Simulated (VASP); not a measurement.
# Zn2NiO4 (Imma) in VASP: single point with PBE

Aim: the single point of Zn2NiO4 with PBE.

Everything below comes from runs of VASP 6.6.1. Logs are shortened: lines on timing, memory, paths and dates and some standing lists are left out, and cuts for length are marked.

**1. The cell of the first run**

It takes space group Imma (No. 74, orthorhombic). Conventional cell: a = 5.827 Å, b = 5.885 Å, c = 8.608 Å, α = 90.00°, β = 90.00°, γ = 90.00°. Within 2.6 Å of Zn (site symmetry mm2) lie 4 O at 1.94 to 2.05 Å. Within 2.7 Å of Zn (site symmetry 2/m) lie 6 O at 2.03 to 2.18 Å. Within 2.5 Å of Ni (site symmetry 2/m) lie 6 O at 1.89 to 1.95 Å. O (site symmetry m) has 2 Ni at 1.95 Å and 2 Zn at 2.05 to 2.18 Å and 5 O at 2.55 to 2.75 Å within 2.8 Å. Within 2.5 Å of O (site symmetry m) lie 1 Ni at 1.89 Å and 3 Zn at 1.94 to 2.03 Å.

**2. Single point, PBE**

File INCAR:

```
PREC = Accurate
ENCUT = 520
EDIFF = 1E-7
ISMEAR = 0
SIGMA = 0.1
LREAL = False
LASPH = True
NELM = 100
ALGO = Fast
ISIF = 2
LWAVE = False
LCHARG = False
GGA = PE
NBANDS = 71
```

File KPOINTS:

```
Automatic mesh
0
Gamma
  8 8 8
```

File POSCAR:

```
Zn2NiO4
1.0
   -2.9133678897      2.9423874218      4.3042317668
    2.9133678897     -2.9423874218      4.3042317668
    2.9133678897      2.9423874218     -4.3042317668
Zn Ni O
4 2 8
Direct
    0.8953790635      0.1453790635      0.7500000000
    0.1046209365      0.8546209365      0.2500000000
    0.5000000000      0.0000000000      0.0000000000
    0.5000000000      0.5000000000      0.5000000000
    0.5000000000      0.5000000000      0.0000000000
    0.0000000000      0.5000000000      0.5000000000
    0.7518782131      0.2833214969      0.0314432837
    0.2951383511      0.2804747805      0.0146635706
    0.7518782131      0.7204349294      0.4685567163
    0.7658112099      0.2804747805      0.4853364294
    0.2341887901      0.7195252195      0.5146635706
    0.7048616489      0.7195252195      0.9853364294
    0.2481217869      0.7166785031      0.9685567163
    0.2481217869      0.2795650706      0.5314432837
```

Potentials or basis: VASP PAW PBE potentials, release 64 (Zn, Ni, O).

Launch:

```bash
cat potpaw_PBE.64/Zn/POTCAR potpaw_PBE.64/Ni/POTCAR potpaw_PBE.64/O/POTCAR > POTCAR
mpirun -np 1 vasp_std > vasp.out
```

OUTCAR:

```text
PREC = Accurate
   ENCUT = 520
   EDIFF = 1E-7
   ISMEAR = 0
   LREAL = False
   LASPH = True
   NELM = 100
   ISIF = 2
   GGA = PE

 ion  position               nearest neighbor table
   1  0.895  0.145  0.750-   8 1.94  10 1.94   7 2.05   9 2.05
   2  0.105  0.855  0.250-  11 1.94  12 1.94  13 2.05  14 2.05
   3  0.500  0.000  0.000-   8 2.03  10 2.03  11 2.03  12 2.03   7 2.18  13 2.18   4 2.91   4 2.91
                             6 2.99   5 2.99   5 2.99   6 2.99
   4  0.500  0.500  0.500-   8 2.03  10 2.03  11 2.03  12 2.03   9 2.18  14 2.18   3 2.91   3 2.91
                             6 2.99   5 2.99   5 2.99   6 2.99
   5  0.500  0.500  0.000-   8 1.89  12 1.89   7 1.95  13 1.95   9 1.95  14 1.95   6 2.94   6 2.94
                             3 2.99   4 2.99   3 2.99   4 2.99
   6  0.000  0.500  0.500-  10 1.89  11 1.89   9 1.95  14 1.95  13 1.95   7 1.95   5 2.94   5 2.94
                             3 2.99   4 2.99   4 2.99   3 2.99
   7  0.752  0.283  0.031-   5 1.95   6 1.95   1 2.05   3 2.18
   8  0.295  0.280  0.015-   5 1.89   1 1.94   4 2.03   3 2.03
   9  0.752  0.720  0.469-   5 1.95   6 1.95   1 2.05   4 2.18
  10  0.766  0.280  0.485-   6 1.89   1 1.94   4 2.03   3 2.03
  11  0.234  0.720  0.515-   6 1.89   2 1.94   4 2.03   3 2.03
  12  0.705  0.720  0.985-   5 1.89   2 1.94   4 2.03   3 2.03
  13  0.248  0.717  0.969-   5 1.95   6 1.95   2 2.05   3 2.18
  14  0.248  0.280  0.531-   5 1.95   6 1.95   2 2.05   4 2.18

  LATTYP: Found a body centered orthorhombic cell.
 ALAT       =     5.8267357794
 B/A-ratio  =     1.0099608196
 C/A-ratio  =     1.4774075674

  Lattice vectors:

 A1 = (  -2.9133678897,   2.9423874218,   4.3042317668)
 A2 = (   2.9133678897,  -2.9423874218,   4.3042317668)
 A3 = (   2.9133678897,   2.9423874218,  -4.3042317668)

Analysis of symmetry for initial positions (statically):
=====================================================================
 Subroutine PRICEL returns:
 Original cell was already a primitive cell.

 Routine SETGRP: Setting up the symmetry group for a
 body centered orthorhombic supercell.

 Subroutine GETGRP returns: Found  8 space group operations
 (whereof  4 operations were pure point group operations)
 out of a pool of  8 trial point group operations.

The static configuration has the point symmetry C_2h.
 The point group associated with its full space group is D_2h.

Analysis of symmetry for dynamics (positions and initial velocities):
=====================================================================
 Subroutine PRICEL returns:
 Original cell was already a primitive cell.

 Routine SETGRP: Setting up the symmetry group for a
 body centered orthorhombic supercell.

 Subroutine GETGRP returns: Found  8 space group operations
 (whereof  4 operations were pure point group operations)
 out of a pool of  8 trial point group operations.

The dynamic configuration has the point symmetry C_2h.
 The point group associated with its full space group is D_2h.

 Subroutine INISYM returns: Found  8 space group operations
 (whereof  4 operations are pure point group operations),
 and found     1 'primitive' translations

----------------------------------------------------------------------------------------

                                     Primitive cell

  volume of cell :     147.5879

  direct lattice vectors                    reciprocal lattice vectors
    -2.913367890  2.942387422  4.304231767     0.000000000  0.169930036  0.116164748
     2.913367890 -2.942387422  4.304231767     0.171622678  0.000000000  0.116164748
     2.913367890  2.942387422 -4.304231767     0.171622678  0.169930036  0.000000000

  length of vectors
     5.972584642  5.972584642  5.972584642     0.205840875  0.207240422  0.241517206

  position of ions in fractional coordinates (direct lattice)
     0.895379064  0.145379064  0.750000000
     0.104620936  0.854620936  0.250000000
     0.500000000  0.000000000  1.000000000
     0.500000000  0.500000000  0.500000000
     0.500000000  0.500000000  0.000000000
     0.000000000  0.500000000  0.500000000
     0.751878213  0.283321497  0.031443284
     0.295138351  0.280474781  0.014663571
[... 36 lines left out ...]
     0.021452835  0.000000000  0.014520594     0.000000000  0.125000000  0.000000000
     0.021452835  0.021241254  0.000000000    -0.000000000  0.000000000  0.125000000

  Length of vectors
     0.025730109  0.025905053  0.030189651

  Shift w.r.t. Gamma in fractional coordinates (k-lattice)
     0.000000000  0.000000000  0.000000000

 Subroutine IBZKPT returns following result:
 ===========================================

 Found     95 irreducible k-points:

 Following reciprocal coordinates:
            Coordinates               Weight
  0.000000  0.000000  0.000000      1.000000
  0.125000  0.000000  0.000000      4.000000
  0.250000  0.000000  0.000000      4.000000
  0.375000 -0.000000  0.000000      4.000000
  0.500000  0.000000  0.000000      2.000000
  0.000000  0.125000  0.000000      4.000000
[... 16 lines left out ...]
  0.125000  0.375000  0.000000      8.000000
  0.250000  0.375000 -0.000000      8.000000
 [... further k-points ...]
   k-points           NKPTS =     95   k-points in BZ     NKDIM =     95   number of bands    NBANDS=     71
   number of dos      NEDOS =    301   number of ions     NIONS =     14
   total plane-waves  NPLWV = 110592
   dimension x,y,z NGX =    48 NGY =   48 NGZ =   48
   dimension x,y,z NGXF=    96 NGYF=   96 NGZF=   96
   ions per type =               4   2   8
   NGX,Y,Z   is equivalent  to a cutoff of  13.36, 13.36, 13.36 a.u.
   NGXF,Y,Z  is equivalent  to a cutoff of  26.72, 26.72, 26.72 a.u.
 SYSTEM =  unknown system
   PREC   = accura    normal or accurate (medium, high low for compatibility)
   ISTART =      0    job   : 0-new  1-cont  2-samecut
   ICHARG =      2    charge: 1-file 2-atom 10-const
   ISPIN  =      1    spin polarized calculation?
   LNONCOLLINEAR =      F non collinear calculations
   LSORBIT =      F    spin-orbit coupling
   LASPH  =      T    aspherical Exc in radial PAW
   ENCUT  =  520.0 eV  38.22 Ry    6.18 a.u.  11.11 11.11 11.11*2*pi/ulx,y,z
   NELM   =    100;   NELMIN=  2; NELMDL= -5     # of ELM steps
   EDIFF  = 0.1E-06   stopping-criterion for ELM
   LREAL  =      F    real-space projection
   EDIFFG = 0.1E-05   stopping-criterion for IOM
   NSW    =      0    number of steps for IOM
   IBRION =     -1    ionic relax: 0-MD 1-quasi-New 2-CG
   NFREE  =      0    steps in history (QN), initial steepest desc. (CG)
   ISIF   =      2    stress and relaxation
   ISYM   =      2    0-nonsym 1-usesym 2-fastsym
   POTIM  = 0.5000    time-step for ionic-motion
   TEBEG  =    0.0;   TEEND  =   0.0 temperature during run
   PSTRESS=    0.0 pullay stress
   NELECT =     116.0000    total number of electrons
   NUPDOWN=      -1.0000    fix difference up-down
   EMIN   =  10.00;   EMAX   =-10.00  energy-range for DOS
   EFERMI =   0.00;   METHOD = LEGACY
   ISMEAR =     0;   SIGMA  =   0.10  broadening in eV -4-tet -1-fermi 0-gaus
   EFERMI_NEDOS =   21; number of points for ismear=-14 and -15
   IALGO  =     68    algorithm
   IMIX   =      4    mixing-type and parameters
     AMIX     =   0.40;   BMIX     =  1.00
     AMIX_MAG =   1.60;   BMIX_MAG =  1.00
  volume/ion in A,a.u.               =      10.54        71.14
  Fermi-wavevector in a.u.,A,eV,Ry     =   1.510812  2.855022 31.056036  2.282554
  Thomas-Fermi vector in A             =   2.620953
   LORBIT       =      0    0 simple, 1 ext, 2 COOP (PROOUT), +10 PAW based schemes
   GGA     = PE    functional components
   LHFCALC =     F    Hartree Fock is set to
   AEXX    =    0.0000 exact exchange contribution
   IVDW    =     0    specifies the selected vdW correction
   LEPSILON=     F    determine dielectric tensor
   LRPA    =     F    only Hartree local field effects (RPA)
 non-spin polarized calculation
 RMM-DIIS sequential band-by-band and
 Gauss-broadening in eV      SIGMA  =   0.10
  energy-cutoff  :      520.00
  volume of cell :      147.59
 maximum number of plane-waves:      4000
 NGX is ok and might be reduce to    48
   NGX = 23   NGY = 23   NGZ = 23

 number of electron     115.9999994 magnetization

 Free energy of the ion-electron system (eV)
  ---------------------------------------------------
  ext. energy  EPLUGINS =         0.00000000
  ---------------------------------------------------
  free energy    TOTEN  =       -70.05157820 eV

  energy without entropy =      -70.02116631  energy(sigma->0) =      -70.03637225

 E-fermi :   2.9056     XC(G=0): -11.3706

 val. band max:        2.9040223494   @ k =   0.2500  -0.2500   0.2500
 cond. band min:       2.9058360737   @ k =   0.2500  -0.2500   0.1250
 fundamental gap:      0.0018137243
 Fermi energy:         2.9055972332

 k-point     1 :       0.0000    0.0000    0.0000
  band No.  band energies     occupation
      1     -16.2789      2.00000
      2     -15.0553      2.00000
      3     -14.7613      2.00000
      4     -14.7513      2.00000
      5     -14.7177      2.00000
      6     -14.6985      2.00000
[... 1741 lines left out ...]
     69      12.0945      0.00000
     70      12.5161      0.00000

 [... further k-points ...]

 [bands above 70 left out]

------------------------ aborting loop because EDIFF is reached ----------------------------------------

  FORCE on cell =-STRESS in cart. coord.  units (eV):
  Direction    XX          YY          ZZ          XY          YZ          ZX
  --------------------------------------------------------------------------------------
  -------------------------------------------------------------------------------------
  Total        0.6656634      1.0418410      0.6847655      0.0000000      0.0000000      0.0000000
  in kB        7.2262742     11.3099630      7.4336414      0.0000000      0.0000000      0.0000000
  external PRESSURE =       8.6566262 kB  Pullay stress =       0.0000000 kB

 VOLUME and BASIS-vectors are now :
 -----------------------------------------------------------------------------
  energy-cutoff  :      520.00
  volume of cell :      147.59
      direct lattice vectors                 reciprocal lattice vectors
    -2.913367890  2.942387422  4.304231767     0.000000000  0.169930036  0.116164748
     2.913367890 -2.942387422  4.304231767     0.171622678  0.000000000  0.116164748
     2.913367890  2.942387422 -4.304231767     0.171622678  0.169930036  0.000000000

 POSITION                                       TOTAL-FORCE (eV/Angst)
 -----------------------------------------------------------------------------------
      0.00000      4.41358      1.25149         0.000000     -0.000000     -0.068917
      2.91337     -1.47119      3.05274        -0.000000     -0.000000      0.068917
     -1.45668      1.47119      2.15212        -0.000000     -0.000000     -0.000000
      1.45668      1.47119      2.15212        -0.000000     -0.000000     -0.000000
      0.00000      0.00000      4.30423        -0.000000     -0.000000     -0.000000
      2.91337      0.00000      0.00000        -0.000000     -0.000000     -0.000000
     -1.27347      1.47119      4.32040        -0.055990      0.000000     -0.001734
      0.00000      0.08629      2.41446        -0.000000      0.014718     -0.007719
      1.27347      1.47119      4.32040         0.055990     -0.000000     -0.001734
      0.00000      2.85610      2.41446        -0.000000     -0.014718     -0.007719
      2.91337      0.08629      1.88977        -0.000000      0.014718      0.007719
      2.91337      2.85610      1.88977        -0.000000     -0.014718      0.007719
      4.18684      1.47119     -0.01617         0.055990     -0.000000      0.001734
      1.63990      1.47119     -0.01617        -0.055990     -0.000000      0.001734
 -----------------------------------------------------------------------------------
    total drift:                                0.000000      0.000000      0.000000

  FREE ENERGIE OF THE ION-ELECTRON SYSTEM (eV)
  ---------------------------------------------------
  free  energy   TOTEN  =       -70.0515782015 eV

  energy  without entropy=      -70.0211663085  energy(sigma->0) =      -70.03637225
```

Wall time 55 min (1 thread of Oxide Virtual Turin-like, shared host); peak memory 0.82 GiB.

What came out:

| Item | Value |
| --- | --- |
| Free energy | -70.0516 eV |
| Pressure | 0.9 GPa |
| Largest force | 0.069 eV/Å |
| Band gap on the k mesh | zero (bands 58 and 59 overlap by 0.32 eV) |

Forces on the atoms (eV/Å):
```
Zn   0.000  0.000 -0.069
Zn   0.000  0.000  0.069
Zn   0.000  0.000  0.000
Zn   0.000  0.000  0.000
Ni   0.000  0.000  0.000
Ni   0.000  0.000  0.000
O   -0.056  0.000 -0.002
O    0.000  0.015 -0.008
O    0.056  0.000 -0.002
O    0.000 -0.015 -0.008
O    0.000  0.015  0.008
O    0.000 -0.015  0.008
O    0.056  0.000  0.002
O   -0.056  0.000  0.002
```

Levels at points of the mesh, in eV from the Fermi level:
```csv
k point,band 54,band 55,band 56,band 57,band 58,band 59,band 60,band 61,band 62,band 63
"(0.00, 0.00, 0.00)",-1.10,-0.50,-0.45,0.00,0.21,0.61,1.06,1.09,1.24,2.56
"(0.50, 0.00, 0.00)",-1.04,-1.01,-1.00,-0.88,-0.01,0.47,0.49,0.88,0.91,4.71
"(0.00, 0.50, 0.00)",-1.17,-1.05,-0.91,-0.47,-0.28,0.10,0.89,0.98,1.03,4.74
"(0.50, 0.50, 0.00)",-1.34,-1.09,-1.09,-0.47,-0.47,-0.07,-0.07,1.04,1.04,5.54
"(0.50, 0.50, 0.50)",-1.07,-0.97,-0.84,-0.32,-0.26,-0.12,0.47,0.59,1.04,5.34
```

Caveat: the run has no spin polarisation; semilocal functionals often make such compounds metallic where correlation or magnetic order opens a gap, which also shifts bond lengths. Spin polarisation is off, so any magnetic state and its effect on volume and gap are missing.
